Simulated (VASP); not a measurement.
# Si3C (P1) in VASP: single point with PBEsol

Aim: the single point of Si3C with PBEsol.

Program: VASP 6.6.1. These are calculated values, not measurements. Logs are shortened: lines on timing, memory, paths and dates and some standing lists are left out, and cuts for length are marked.

## Step 1: The cell of the first run

The typed cell holds 64 atoms: a = 9.796 Å, b = 9.796 Å, c = 9.796 Å, α = 90.00°, β = 90.00°, γ = 90.00°.

## Step 2: Single point, PBEsol

The input, INCAR:

```
SYSTEM = Si3C
PREC = Accurate
ENCUT = 520
EDIFF = 1E-6
ISMEAR = -1
SIGMA = 0.05
LREAL = Auto
LASPH = .TRUE.
NELM = 100
ALGO = Normal
ISIF = 2
LWAVE = .FALSE.
LCHARG = .TRUE.
GGA = PS
LELF = .TRUE.
LVHAR = .TRUE.
NBANDS = 166
```

The input, KPOINTS:

```
Automatic mesh
0
Gamma
  1 1 1
  0.5 0.5 0.5
```

The input, POSCAR:

```
Si3C
1.0
    9.7961796664      0.0000000000      0.0000000000
    0.0000000000      9.7961796664      0.0000000000
    0.0000000000      0.0000000000      9.7961796664
Si C
48 16
Direct
    0.0107540000      0.9778800000      0.9984090000
    0.0279740000      0.9808520000      0.5140050000
    0.0088050000      0.5379460000      0.0000280000
    0.0021510000      0.5113870000      0.5047070000
    0.4588210000      0.0047130000      0.9961610000
    0.4652970000      0.0023980000      0.5056710000
    0.5112550000      0.4848430000      0.9843730000
    0.4805330000      0.4772040000      0.5258410000
    0.1484300000      0.1370740000      0.1022520000
    0.1548280000      0.6084030000      0.6518800000
    0.6127340000      0.1205150000      0.1253970000
    0.6161410000      0.1198250000      0.6326950000
    0.6393770000      0.6167310000      0.1323570000
    0.6234250000      0.6319460000      0.6341480000
    0.2604580000      0.2296980000      0.5219370000
    0.2348380000      0.7654500000      0.0044930000
    0.2466220000      0.7755340000      0.5047450000
    0.7257600000      0.2735180000      0.9864150000
    0.7465820000      0.2461470000      0.4898210000
    0.7861740000      0.7475610000      0.0058450000
    0.7771850000      0.7672980000      0.5179660000
    0.3543110000      0.3505750000      0.0997670000
    0.8525660000      0.4104170000      0.1377770000
    0.8738890000      0.3745430000      0.6368040000
    0.2542850000      0.9961830000      0.2650670000
    0.2442710000      0.0042000000      0.7544540000
    0.2318170000      0.5243260000      0.2158260000
    0.7781240000      0.9812840000      0.2200760000
    0.7721450000      0.9725000000      0.7304220000
    0.7508570000      0.5079210000      0.7872690000
    0.3737600000      0.6289220000      0.3715800000
    0.3527020000      0.6062060000      0.8554720000
    0.8932010000      0.1092730000      0.3734400000
    0.8739370000      0.1209910000      0.8781310000
    0.8638100000      0.6237690000      0.3572690000
    0.0048050000      0.2607360000      0.2393430000
    0.0242640000      0.2268610000      0.7347440000
    0.0146310000      0.7650220000      0.2382130000
    0.0078530000      0.7536250000      0.7689250000
    0.4651420000      0.2301590000      0.2718220000
    0.4854850000      0.2594990000      0.7710280000
    0.4874920000      0.7704340000      0.2235040000
    0.4609800000      0.7688630000      0.7269500000
    0.1418820000      0.3802530000      0.3790310000
    0.1557580000      0.3675870000      0.8687750000
    0.6194290000      0.3861760000      0.3626560000
    0.6277780000      0.8861790000      0.3745890000
    0.6153800000      0.8665430000      0.8768270000
    0.1381920000      0.1080400000      0.6260970000
    0.1206330000      0.6542360000      0.1171830000
    0.2614510000      0.2334610000      0.9716650000
    0.3656000000      0.3661660000      0.6507630000
    0.3550170000      0.8817950000      0.1210670000
    0.3517320000      0.8956650000      0.6242820000
    0.8998080000      0.8672050000      0.1154260000
    0.9098850000      0.8647530000      0.6312190000
    0.2688670000      0.4653090000      0.7399150000
    0.7339260000      0.5097890000      0.2622040000
    0.3585100000      0.1151270000      0.3926420000
    0.3554100000      0.1345350000      0.8790550000
    0.8881830000      0.6394800000      0.8816500000
    0.1316090000      0.8775290000      0.3751520000
    0.1269290000      0.8779520000      0.8758040000
    0.6187180000      0.3780950000      0.8679680000
```

Potentials or basis: VASP PAW PBE potentials, release 64 (Si, C).

Launch:

```bash
> cat potpaw_PBE.64/Si/POTCAR potpaw_PBE.64/C/POTCAR > POTCAR
> mpirun -np 1 vasp_std > vasp.out
```

OUTCAR:

```text
SYSTEM = Si3C
   PREC = Accurate
   ENCUT = 520
   EDIFF = 1E-6
   ISMEAR = -1
   LREAL = Auto
   LASPH = .TRUE.
   NELM = 100
   ISIF = 2
   GGA = PS

 ion  position               nearest neighbor table
   1  0.011  0.978  0.998-  55 1.92  63 1.92  34 2.27   9 2.30  16 3.03  38 3.14  39 3.14  28 3.15

   2  0.028  0.981  0.514-  62 1.98  49 1.98  56 1.99  33 2.29  17 2.94
   3  0.009  0.538  0.000-  61 1.93  50 1.95  23 2.39  45 2.55  20 3.00  27 3.04  39 3.10  16 3.14

   4  0.002  0.511  0.505-  44 2.24  24 2.25  35 2.27  10 2.28
   5  0.459  0.005  0.996-  60 1.99  53 2.00  11 2.27  48 2.36
   6  0.465  0.002  0.506-  59 1.88  54 1.92  12 2.25  47 2.34  15 3.00  17 3.09  25 3.14
   7  0.511  0.485  0.984-  64 1.87  13 2.31  22 2.32  32 2.33  18 2.95  30 3.05  41 3.05
   8  0.481  0.477  0.526-  52 1.99  46 2.28  14 2.32  31 2.36
   9  0.148  0.137  0.102-  51 1.94  36 2.29   1 2.30  25 2.35  22 2.91
  10  0.155  0.608  0.652-  57 1.99   4 2.28  39 2.33  17 2.36  32 2.78
  11  0.613  0.121  0.125-   5 2.27  40 2.30  18 2.31  28 2.31
  12  0.616  0.120  0.633-   6 2.25  19 2.26  29 2.31  41 2.31
  13  0.639  0.617  0.132-  58 1.89  20 2.29  42 2.30   7 2.31  23 2.91  35 3.11
  14  0.623  0.632  0.634-  43 2.27  30 2.30  21 2.31   8 2.32
  15  0.260  0.230  0.522-  59 1.95  49 1.97  52 2.11  44 2.34   6 3.00  37 3.11
  16  0.235  0.765  0.004-  50 1.91  63 1.98  53 2.00  32 2.43   1 3.03  27 3.14   3 3.14  38 3.15
[... 32 lines left out ...]
  48  0.615  0.867  0.877-  43 2.31  29 2.34   5 2.36  20 2.40
  49  0.138  0.108  0.626-  26 1.92  37 1.93  15 1.97   2 1.98
  50  0.121  0.654  0.117-  16 1.91  38 1.91  27 1.93   3 1.95
  51  0.261  0.233  0.972-  60 1.62  22 1.93   9 1.94  45 1.95
[... 11 lines left out ...]
  63  0.127  0.878  0.876-   1 1.92  16 1.98  39 1.99  26 2.06
  64  0.619  0.378  0.868-  18 1.87   7 1.87  30 1.98  41 1.99

  LATTYP: Found a simple cubic cell.
 ALAT       =     9.7961796664

  Lattice vectors:

 A1 = (   9.7961796664,   0.0000000000,   0.0000000000)
 A2 = (   0.0000000000,   9.7961796664,   0.0000000000)
 A3 = (   0.0000000000,   0.0000000000,   9.7961796664)

Analysis of symmetry for initial positions (statically):
=====================================================================
 Subroutine PRICEL returns:
 Original cell was already a primitive cell.

 Routine SETGRP: Setting up the symmetry group for a
 simple cubic supercell.

 Subroutine GETGRP returns: Found  1 space group operations
 (whereof  1 operations were pure point group operations)
 out of a pool of 48 trial point group operations.

The static configuration has the point symmetry C_1 .

Analysis of symmetry for dynamics (positions and initial velocities):
=====================================================================
 Subroutine PRICEL returns:
 Original cell was already a primitive cell.

 Routine SETGRP: Setting up the symmetry group for a
 simple cubic supercell.

 Subroutine GETGRP returns: Found  1 space group operations
 (whereof  1 operations were pure point group operations)
 out of a pool of 48 trial point group operations.

The dynamic configuration has the point symmetry C_1 .

 Subroutine INISYM returns: Found  1 space group operations
 (whereof  1 operations are pure point group operations),
 and found     1 'primitive' translations

----------------------------------------------------------------------------------------

                                     Primitive cell

  volume of cell :     940.0917

  direct lattice vectors                    reciprocal lattice vectors
     9.796179666  0.000000000  0.000000000     0.102080610  0.000000000  0.000000000
     0.000000000  9.796179666  0.000000000     0.000000000  0.102080610  0.000000000
     0.000000000  0.000000000  9.796179666     0.000000000  0.000000000  0.102080610

  length of vectors
     9.796179666  9.796179666  9.796179666     0.102080610  0.102080610  0.102080610

  position of ions in fractional coordinates (direct lattice)
     0.010754000  0.977880000  0.998409000
     0.027974000  0.980852000  0.514005000
     0.008805000  0.537946000  0.000028000
     0.002151000  0.511387000  0.504707000
     0.458821000  0.004713000  0.996161000
     0.465297000  0.002398000  0.505671000
[... 56 lines left out ...]
     0.126929000  0.877952000  0.875804000
     0.618718000  0.378095000  0.867968000

  ion indices of the primitive-cell ions
   primitive index   ion index
                 1           1
                 2           2
                 3           3
                 4           4
                 5           5
                 6           6
[... 56 lines left out ...]
                63          63
                64          64

----------------------------------------------------------------------------------------

 KPOINTS: Automatic mesh

Automatic generation of k-mesh.
 Grid dimensions read from file:
 generate k-points for:    1    1    1

 Generating k-lattice:

  Cartesian coordinates                     Fractional coordinates (reciprocal lattice)
     0.102080610  0.000000000  0.000000000     1.000000000  0.000000000  0.000000000
     0.000000000  0.102080610  0.000000000     0.000000000  1.000000000  0.000000000
     0.000000000  0.000000000  0.102080610     0.000000000  0.000000000  1.000000000

  Length of vectors
     0.102080610  0.102080610  0.102080610

  Shift w.r.t. Gamma in fractional coordinates (k-lattice)
     0.500000000  0.500000000  0.500000000

 Subroutine IBZKPT returns following result:
 ===========================================

 Found      1 irreducible k-points:

 Following reciprocal coordinates:
            Coordinates               Weight
  0.500000  0.500000  0.500000      1.000000
   k-points           NKPTS =      1   k-points in BZ     NKDIM =      1   number of bands    NBANDS=    166
   number of dos      NEDOS =    301   number of ions     NIONS =     64
   total plane-waves  NPLWV = 512000
   dimension x,y,z NGX =    80 NGY =   80 NGZ =   80
   dimension x,y,z NGXF=   160 NGYF=  160 NGZF=  160
   ions per type =              48  16
   NGX,Y,Z   is equivalent  to a cutoff of  13.58, 13.58, 13.58 a.u.
   NGXF,Y,Z  is equivalent  to a cutoff of  27.15, 27.15, 27.15 a.u.
 SYSTEM =  Si3C
   PREC   = accura    normal or accurate (medium, high low for compatibility)
   ISTART =      0    job   : 0-new  1-cont  2-samecut
   ICHARG =      2    charge: 1-file 2-atom 10-const
   ISPIN  =      1    spin polarized calculation?
   LNONCOLLINEAR =      F non collinear calculations
   LSORBIT =      F    spin-orbit coupling
   LASPH  =      T    aspherical Exc in radial PAW
   ENCUT  =  520.0 eV  38.22 Ry    6.18 a.u.  18.21 18.21 18.21*2*pi/ulx,y,z
   NELM   =    100;   NELMIN=  2; NELMDL= -5     # of ELM steps
   EDIFF  = 0.1E-05   stopping-criterion for ELM
   LREAL  =      T    real-space projection
   EDIFFG = 0.1E-04   stopping-criterion for IOM
   NSW    =      0    number of steps for IOM
   IBRION =     -1    ionic relax: 0-MD 1-quasi-New 2-CG
   NFREE  =      0    steps in history (QN), initial steepest desc. (CG)
   ISIF   =      2    stress and relaxation
   ISYM   =      2    0-nonsym 1-usesym 2-fastsym
   POTIM  = 0.5000    time-step for ionic-motion
   TEBEG  =    0.0;   TEEND  =   0.0 temperature during run
   PSTRESS=    0.0 pullay stress
   NELECT =     256.0000    total number of electrons
   NUPDOWN=      -1.0000    fix difference up-down
   EMIN   =  10.00;   EMAX   =-10.00  energy-range for DOS
   EFERMI =   0.00;   METHOD = LEGACY
   ISMEAR =    -1;   SIGMA  =   0.05  broadening in eV -4-tet -1-fermi 0-gaus
   EFERMI_NEDOS =   21; number of points for ismear=-14 and -15
   IALGO  =     38    algorithm
   IMIX   =      4    mixing-type and parameters
     AMIX     =   0.40;   BMIX     =  1.00
     AMIX_MAG =   1.60;   BMIX_MAG =  1.00
  volume/ion in A,a.u.               =      14.69        99.13
  Fermi-wavevector in a.u.,A,eV,Ry     =   1.061121  2.005227 15.319846  1.125977
  Thomas-Fermi vector in A             =   2.196526
   LORBIT       =      0    0 simple, 1 ext, 2 COOP (PROOUT), +10 PAW based schemes
   GGA     = PS    functional components
   LHFCALC =     F    Hartree Fock is set to
   AEXX    =    0.0000 exact exchange contribution
   IVDW    =     0    specifies the selected vdW correction
   LEPSILON=     F    determine dielectric tensor
   LRPA    =     F    only Hartree local field effects (RPA)
 non-spin polarized calculation
  energy-cutoff  :      520.00
  volume of cell :      940.09
 maximum number of plane-waves:     25288
 NGX is ok and might be reduce to    72

 number of electron     255.9999999 magnetization

 Free energy of the ion-electron system (eV)
  ---------------------------------------------------
  ext. energy  EPLUGINS =         0.00000000
  ---------------------------------------------------
  free energy    TOTEN  =      -413.15803243 eV

  energy without entropy =     -413.11997057  energy(sigma->0) =     -413.13900150

 E-fermi :   7.7895     XC(G=0): -10.4485

 val. band max:        7.6290350938   @ k =   0.5000   0.5000   0.5000
 cond. band min:       7.9523296914   @ k =   0.5000   0.5000   0.5000
 fundamental gap:      0.3232945976
 Fermi energy:         7.7895442428

 k-point     1 :       0.5000    0.5000    0.5000
  band No.  band energies     occupation
      1      -7.4155      2.00000
      2      -6.9847      2.00000
      3      -6.8402      2.00000
      4      -6.6817      2.00000
      5      -6.2498      2.00000
      6      -6.1133      2.00000
[... 132 lines left out ...]
    139       8.8731      0.00000
    140       8.9583      0.00000
 [bands above 140 left out]

------------------------ aborting loop because EDIFF is reached ----------------------------------------

  FORCE on cell =-STRESS in cart. coord.  units (eV):
  Direction    XX          YY          ZZ          XY          YZ          ZX
  --------------------------------------------------------------------------------------
  -------------------------------------------------------------------------------------
  Total        2.2077961      1.4759563     -0.7890976     -9.3775599     -0.6775946     -2.0202001
  in kB        3.7626976      2.5154394     -1.3448415    -15.9819661     -1.1548093     -3.4429820
  external PRESSURE =       1.6444318 kB  Pullay stress =       0.0000000 kB

 VOLUME and BASIS-vectors are now :
 -----------------------------------------------------------------------------
  energy-cutoff  :      520.00
  volume of cell :      940.09
      direct lattice vectors                 reciprocal lattice vectors
     9.796179666  0.000000000  0.000000000     0.102080610  0.000000000  0.000000000
     0.000000000  9.796179666  0.000000000     0.000000000  0.102080610  0.000000000
     0.000000000  0.000000000  9.796179666     0.000000000  0.000000000  0.102080610

 POSITION                                       TOTAL-FORCE (eV/Angst)
 -----------------------------------------------------------------------------------
      0.10535      9.57949      9.78059         0.008002     -0.003218      0.013111
      0.27404      9.60860      5.03529         0.026368     -0.036249      0.023873
      0.08626      5.26982      0.00027         0.008705     -0.017316     -0.008725
      0.02107      5.00964      4.94420         0.006461      0.017107     -0.000128
      4.49469      0.04617      9.75857         0.002380     -0.014660     -0.002430
      4.55813      0.02349      4.95364        -0.022885      0.001998     -0.003952
[... 56 lines left out ...]
      1.24342      8.60058      8.57953         0.009694      0.003644     -0.006476
      6.06107      3.70389      8.50277        -0.005188      0.005418     -0.012861
 -----------------------------------------------------------------------------------
    total drift:                                0.003553     -0.008680      0.006148

  FREE ENERGIE OF THE ION-ELECTRON SYSTEM (eV)
  ---------------------------------------------------
  free  energy   TOTEN  =      -413.1580324253 eV

  energy  without entropy=     -413.1199705708  energy(sigma->0) =     -413.13900150
```

Wall time 6.9 min (1 thread of Intel Xeon (Emerald Rapids), shared host); peak memory 0.96 GiB.

What came out:

| Property | Result |
| --- | --- |
| Free energy | -413.1580 eV |
| Pressure | 0.2 GPa |
| Largest force | 0.062 eV/Å |

Forces in eV/Å, atoms in the order of the input:
```
Si   0.008 -0.003  0.013
Si   0.026 -0.036  0.024
Si   0.009 -0.017 -0.009
Si   0.006  0.017  0.000
Si   0.002 -0.015 -0.002
Si  -0.023  0.002 -0.004
Si  -0.005  0.019  0.010
Si   0.000 -0.003 -0.007
Si   0.010 -0.014 -0.002
Si   0.021  0.006  0.014
Si   0.003  0.002 -0.003
Si   0.010  0.002  0.004
Si  -0.003 -0.012 -0.018
Si   0.010  0.008 -0.001
Si   0.019  0.003  0.029
Si   0.015 -0.001 -0.014
Si  -0.028  0.036  0.010
Si   0.019 -0.015  0.005
Si  -0.003  0.007  0.004
Si  -0.013  0.010 -0.003
Si   0.010  0.005  0.011
Si  -0.005  0.006 -0.009
Si  -0.002  0.011 -0.007
Si   0.005 -0.002  0.011
Si  -0.012 -0.020 -0.015
Si  -0.001 -0.004  0.013
Si   0.007  0.016 -0.059
Si   0.003 -0.011 -0.048
Si  -0.009  0.001  0.005
Si   0.013  0.018  0.013
Si   0.000 -0.018  0.042
Si  -0.022  0.015  0.006
Si  -0.005  0.006  0.038
Si  -0.004  0.012  0.002
Si  -0.009 -0.001 -0.017
Si  -0.013  0.003 -0.047
Si   0.004 -0.005  0.003
Si   0.022  0.021  0.012
Si   0.010  0.007 -0.004
Si   0.001  0.005  0.018
Si  -0.005 -0.005  0.004
Si  -0.018  0.007 -0.044
Si  -0.018  0.006  0.005
Si   0.004  0.007  0.043
Si   0.004  0.013  0.006
Si  -0.007  0.000 -0.010
Si  -0.014 -0.002  0.042
Si   0.020 -0.007  0.002
C   -0.016  0.004 -0.011
C    0.000 -0.012  0.018
C   -0.006 -0.006  0.006
C   -0.022  0.000 -0.016
C    0.002 -0.001  0.007
C    0.021 -0.016  0.004
C   -0.007  0.008 -0.002
C   -0.004 -0.003 -0.004
C   -0.003 -0.016 -0.011
C   -0.008 -0.011  0.014
C    0.008 -0.003 -0.016
C   -0.006 -0.012 -0.005
C    0.006 -0.004 -0.018
C   -0.012 -0.015 -0.017
C    0.010  0.004 -0.006
C   -0.005  0.005 -0.013
```

Stress tensor (GPa, compression positive):
```
 0.38 -1.60 -0.34
-1.60  0.25 -0.12
-0.34 -0.12 -0.13
```

Levels at points of the mesh, in eV from the Fermi level:
```csv
k point,band 124,band 125,band 126,band 127,band 128,band 129,band 130,band 131,band 132,band 133
"(0.50, 0.50, 0.50)",-0.72,-0.67,-0.48,-0.28,-0.16,0.16,0.26,0.49,0.54,0.64
```

Caveat: the k points lie up to 0.64 Å⁻¹ apart; the PAW data sets were made with another functional, which shifts forces and pressure a little.
